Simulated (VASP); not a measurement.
# Ru (P6_3/mmc) in VASP: further runs, part 2 of 2

VASP 6.6.1. The steps go on from the part before.

## 3. Relaxation of cell and atoms, LDA

This run uses another cell than the first one, of 18.64 Å³/atom.

The input, INCAR:

```
PREC = Accurate
ENCUT = 600
EDIFF = 1E-6
ISMEAR = 0
SIGMA = 0.1
LREAL = False
LASPH = True
NELM = 80
ALGO = Fast
ISIF = 3
LWAVE = False
LCHARG = False
IBRION = 2
NSW = 80
EDIFFG = -0.01
```

The input, KPOINTS:

```
regular mesh
0
Gamma
  12 12 8
```

The input, POSCAR:

```
Ru
1.0
    3.9629844422      0.0000000001      0.0000000000
   -1.9814922212      3.4320452018      0.0000000000
    0.0000000000      0.0000000000      5.4808764971
Ru
4
Direct
    0.3333333333      0.6666666667      0.0406967115
    0.6666666667      0.3333333333      0.5406967115
    0.3333333333      0.6666666667      0.4593032885
    0.6666666667      0.3333333333      0.9593032885
```

Potentials or basis: VASP PAW LDA potentials, release 64 (Ru_pv).

On the command line:

```sh
> cat potpaw_LDA.64/Ru_pv/POTCAR > POTCAR
> mpirun -np 1 vasp_std > vasp.out
```

OUTCAR:

```text
PREC = Accurate
   ENCUT = 600
   EDIFF = 1E-6
   ISMEAR = 0
   LREAL = False
   LASPH = True
   NELM = 80
   ISIF = 3
   IBRION = 2
   NSW = 80
   EDIFFG = -0.01

 ion  position               nearest neighbor table
   1  0.333  0.667  0.041-   3 2.29   4 2.33   4 2.33   4 2.33   3 3.19
   2  0.667  0.333  0.541-   4 2.29   3 2.33   3 2.33   3 2.33   4 3.19
   3  0.333  0.667  0.459-   1 2.29   2 2.33   2 2.33   2 2.33   1 3.19
   4  0.667  0.333  0.959-   2 2.29   1 2.33   1 2.33   1 2.33   2 3.19

  LATTYP: Found a hexagonal cell.
 ALAT       =     3.9629844422
 C/A-ratio  =     1.3830174145

  Lattice vectors:

 A1 = (   3.9629844422,   0.0000000001,   0.0000000000)
 A2 = (  -1.9814922212,   3.4320452018,   0.0000000000)
 A3 = (   0.0000000000,   0.0000000000,   5.4808764971)

Analysis of symmetry for initial positions (statically):
=====================================================================
 Subroutine PRICEL returns:
 Original cell was already a primitive cell.

 Routine SETGRP: Setting up the symmetry group for a
 hexagonal supercell.

 Subroutine GETGRP returns: Found 24 space group operations
 (whereof 12 operations were pure point group operations)
 out of a pool of 24 trial point group operations.

The static configuration has the point symmetry D_3d.
 The point group associated with its full space group is D_6h.

Analysis of symmetry for dynamics (positions and initial velocities):
=====================================================================
 Subroutine PRICEL returns:
 Original cell was already a primitive cell.

 Routine SETGRP: Setting up the symmetry group for a
 hexagonal supercell.

 Subroutine GETGRP returns: Found 24 space group operations
 (whereof 12 operations were pure point group operations)
 out of a pool of 24 trial point group operations.

The dynamic configuration has the point symmetry D_3d.
 The point group associated with its full space group is D_6h.

 Subroutine INISYM returns: Found 24 space group operations
 (whereof 12 operations are pure point group operations),
 and found     1 'primitive' translations

----------------------------------------------------------------------------------------

                                     Primitive cell

  volume of cell :      74.5462

  direct lattice vectors                    reciprocal lattice vectors
     3.962984442  0.000000000  0.000000000     0.252335081  0.145685727  0.000000000
    -1.981492221  3.432045202  0.000000000    -0.000000000  0.291371454  0.000000000
     0.000000000  0.000000000  5.480876497     0.000000000  0.000000000  0.182452569

  length of vectors
     3.962984442  3.962984442  5.480876497     0.291371454  0.291371454  0.182452569

  position of ions in fractional coordinates (direct lattice)
     0.333333333  0.666666667  0.040696711
     0.666666667  0.333333333  0.540696711
     0.333333333  0.666666667  0.459303289
     0.666666667  0.333333333  0.959303289
[... 62 lines left out ...]
   number of dos      NEDOS =    301   number of ions     NIONS =      4
   total plane-waves  NPLWV =  49152
   dimension x,y,z NGX =    32 NGY =   32 NGZ =   48
   dimension x,y,z NGXF=    64 NGYF=   64 NGZF=   96
   ions per type =               4
   NGX,Y,Z   is equivalent  to a cutoff of  13.42, 13.42, 14.56 a.u.
   NGXF,Y,Z  is equivalent  to a cutoff of  26.85, 26.85, 29.12 a.u.
 SYSTEM =  unknown system
   PREC   = accura    normal or accurate (medium, high low for compatibility)
   ISTART =      0    job   : 0-new  1-cont  2-samecut
   ICHARG =      2    charge: 1-file 2-atom 10-const
   ISPIN  =      1    spin polarized calculation?
   LNONCOLLINEAR =      F non collinear calculations
   LSORBIT =      F    spin-orbit coupling
   LASPH  =      T    aspherical Exc in radial PAW
   ENCUT  =  600.0 eV  44.10 Ry    6.64 a.u.   7.92  7.92 10.95*2*pi/ulx,y,z
   NELM   =     80;   NELMIN=  2; NELMDL= -5     # of ELM steps
   EDIFF  = 0.1E-05   stopping-criterion for ELM
   LREAL  =      F    real-space projection
   EDIFFG = -.1E-01   stopping-criterion for IOM
   NSW    =     80    number of steps for IOM
   IBRION =      2    ionic relax: 0-MD 1-quasi-New 2-CG
   NFREE  =      1    steps in history (QN), initial steepest desc. (CG)
   ISIF   =      3    stress and relaxation
   ISYM   =      2    0-nonsym 1-usesym 2-fastsym
   POTIM  = 0.5000    time-step for ionic-motion
   TEBEG  =    0.0;   TEEND  =   0.0 temperature during run
   PSTRESS=    0.0 pullay stress
   NELECT =      56.0000    total number of electrons
   NUPDOWN=      -1.0000    fix difference up-down
   EMIN   =  10.00;   EMAX   =-10.00  energy-range for DOS
   EFERMI =   0.00;   METHOD = LEGACY
   ISMEAR =     0;   SIGMA  =   0.10  broadening in eV -4-tet -1-fermi 0-gaus
   EFERMI_NEDOS =   21; number of points for ismear=-14 and -15
   IALGO  =     68    algorithm
   IMIX   =      4    mixing-type and parameters
     AMIX     =   0.40;   BMIX     =  1.00
     AMIX_MAG =   1.60;   BMIX_MAG =  1.00
  volume/ion in A,a.u.               =      18.64       125.77
  Fermi-wavevector in a.u.,A,eV,Ry     =   1.488204  2.812297 30.133506  2.214750
  Thomas-Fermi vector in A             =   2.601268
   LORBIT       =      0    0 simple, 1 ext, 2 COOP (PROOUT), +10 PAW based schemes
   GGA     = CA    functional components
   LHFCALC =     F    Hartree Fock is set to
   AEXX    =    0.0000 exact exchange contribution
   IVDW    =     0    specifies the selected vdW correction
   LEPSILON=     F    determine dielectric tensor
   LRPA    =     F    only Hartree local field effects (RPA)
 conjugate gradient relaxation of ions
 non-spin polarized calculation
 RMM-DIIS sequential band-by-band and
 Gauss-broadening in eV      SIGMA  =   0.10
  energy-cutoff  :      600.00
  volume of cell :       74.55
 maximum number of plane-waves:      2514
 NGX is ok and might be reduce to    32

--------------------------------------- Ionic step        1  -------------------------------------------

 number of electron      56.0000005 magnetization

 Free energy of the ion-electron system (eV)
  ---------------------------------------------------
  ext. energy  EPLUGINS =         0.00000000
  ---------------------------------------------------
  free energy    TOTEN  =       -37.34475668 eV

  energy without entropy =      -37.32246906  energy(sigma->0) =      -37.33361287

------------------------ aborting loop because EDIFF is reached ----------------------------------------

  FORCE on cell =-STRESS in cart. coord.  units (eV):
  Direction    XX          YY          ZZ          XY          YZ          ZX
  --------------------------------------------------------------------------------------
  -------------------------------------------------------------------------------------
  Total        0.4500089      0.4500089      0.2813079     -0.0000000      0.0000000     -0.0000000
  in kB        9.6717780      9.6717780      6.0459853     -0.0000000      0.0000000     -0.0000000
  external PRESSURE =       8.4631805 kB  Pullay stress =       0.0000000 kB
[... 95 lines left out ...]
  FREE ENERGIE OF THE ION-ELECTRON SYSTEM (eV)
  ---------------------------------------------------
  free  energy   TOTEN  =       -37.3464419584 eV

  energy  without entropy=      -37.3238866299  energy(sigma->0) =      -37.33516429

[... ionic steps 4 to 7 ...]

--------------------------------------- Ionic step        8  -------------------------------------------

 number of electron      55.9999999 magnetization

------------------------ aborting loop because EDIFF is reached ----------------------------------------
[... 71 lines left out ...]
--------------------------------------- Ionic step       10  -------------------------------------------

 number of electron      55.9999999 magnetization

 Free energy of the ion-electron system (eV)
  ---------------------------------------------------
  ext. energy  EPLUGINS =         0.00000000
  ---------------------------------------------------
  free energy    TOTEN  =       -37.34938353 eV

  energy without entropy =      -37.32672507  energy(sigma->0) =      -37.33805430

 E-fermi :   8.0514     XC(G=0): -12.1126

 val. band max:        8.0503710657   @ k =   0.3333   0.3333   0.5000
 cond. band min:       8.0544161263   @ k =   0.4167   0.1667   0.1250
 fundamental gap:      0.0040450605
 Fermi energy:         8.0514383384

 k-point     1 :       0.0000    0.0000    0.0000
  band No.  band energies     occupation
      1     -35.4203      2.00000
      2     -35.4124      2.00000
      3     -35.4124      2.00000
      4     -35.2759      2.00000
      5     -35.2759      2.00000
      6     -35.1586      2.00000
[... 853 lines left out ...]
     32       9.8472      0.00000
     33      10.4210      0.00000

 [... further k-points ...]
[... 5 lines left out ...]
  --------------------------------------------------------------------------------------
  -------------------------------------------------------------------------------------
  Total        0.0144570      0.0144570      0.0211332     -0.0000000      0.0000000      0.0000000
  in kB        0.3108189      0.3108189      0.4543549     -0.0000000      0.0000000      0.0000000
  external PRESSURE =       0.3586643 kB  Pullay stress =       0.0000000 kB
[... 19 lines left out ...]
  FREE ENERGIE OF THE ION-ELECTRON SYSTEM (eV)
  ---------------------------------------------------
  free  energy   TOTEN  =       -37.3493835327 eV

  energy  without entropy=      -37.3267250750  energy(sigma->0) =      -37.33805430

 reached required accuracy - stopping structural energy minimisation
```

OSZICAR:

```text
N       E                     dE             d eps       ncg     rms          rms(c)
DAV:   1     0.716762290119E+03    0.71676E+03   -0.37562E+04  6302   0.200E+03
DAV:   2    -0.138476753495E+02   -0.73061E+03   -0.71931E+03  6591   0.579E+02
[... 104 lines left out ...]
DAV:   1    -0.373516714001E+02   -0.24160E-02   -0.60052E-02  6720   0.193E+00    0.334E-01
RMM:   2    -0.373494837301E+02    0.21877E-02   -0.59955E-03  6273   0.556E-01    0.850E-02
RMM:   3    -0.373493685146E+02    0.11522E-03   -0.13549E-03  6311   0.176E-01    0.400E-02
RMM:   4    -0.373493749451E+02   -0.64305E-05   -0.24279E-04  6493   0.870E-02    0.132E-02
RMM:   5    -0.373493830454E+02   -0.81003E-05   -0.10008E-04  6922   0.469E-02    0.947E-03
RMM:   6    -0.373493827346E+02    0.31076E-06   -0.15409E-05  6116   0.243E-02    0.314E-03
RMM:   7    -0.373493835327E+02   -0.79806E-06   -0.75368E-06  5046   0.116E-02
  10 F= -.37349384E+02 E0= -.37338054E+02  d E =-.590958E-04
```

Wall time 41 min (1 thread of Intel Xeon Platinum 8259CL at 2.50GHz (Skylake/Cascade Lake), shared host); peak memory 0.33 GiB.

What came out:

* Free energy: -37.3494 eV
* Relaxed volume: 18.63 Å³/atom
* Relaxed cell: a = 3.978 Å, b = 3.978 Å, c = 5.439 Å, α = 90.00°, β = 90.00°, γ = 120.00°
* Space group after relaxing (to 0.1 Å): P6_3/mmc (No. 194)
* Energy gained by relaxing: 1.2 meV/atom
* Ionic steps: 10
* Pressure after relaxing: 0.0 GPa
* Largest force after relaxing: 0.005 eV/Å
* Band gap on the k mesh: zero (bands 28 and 29 overlap by 2.16 eV)

Forces on the atoms (eV/Å):
```
Ru   0.000  0.000 -0.005
Ru   0.000  0.000 -0.005
Ru   0.000  0.000  0.005
Ru   0.000  0.000  0.005
```

Step by step:
```
step  energy change (eV)  largest force (eV/Å)  pressure (GPa)  volume (Å³)
   1              0.0000                0.1448            0.85        74.55
   2              0.0039                0.0575           -2.38        75.61
   3             -0.0017                0.0714           -0.40        74.92
   4             -0.0034                0.0244           -0.28        74.77
   5             -0.0043                0.0256           -0.14        74.58
   6             -0.0044                0.0336           -0.12        74.55
   7             -0.0043                0.0405            0.54        74.34
   8             -0.0046                0.0011            0.16        74.45
   9             -0.0045                0.0099           -0.29        74.61
  10             -0.0046                0.0048            0.04        74.52
```

Final structure:
```yaml
crystal:
  lattice:
    - [3.97758, 0.00000, 0.00000]
    - [-1.98879, 3.44468, 0.00000]
    - [0.00000, 0.00000, 5.43892]
  atoms:
    - { symbol: Ru, position: [0.33333, 0.66667, 0.03812] }
    - { symbol: Ru, position: [0.66667, 0.33333, 0.53812] }
    - { symbol: Ru, position: [0.33333, 0.66667, 0.46188] }
    - { symbol: Ru, position: [0.66667, 0.33333, 0.96188] }
```
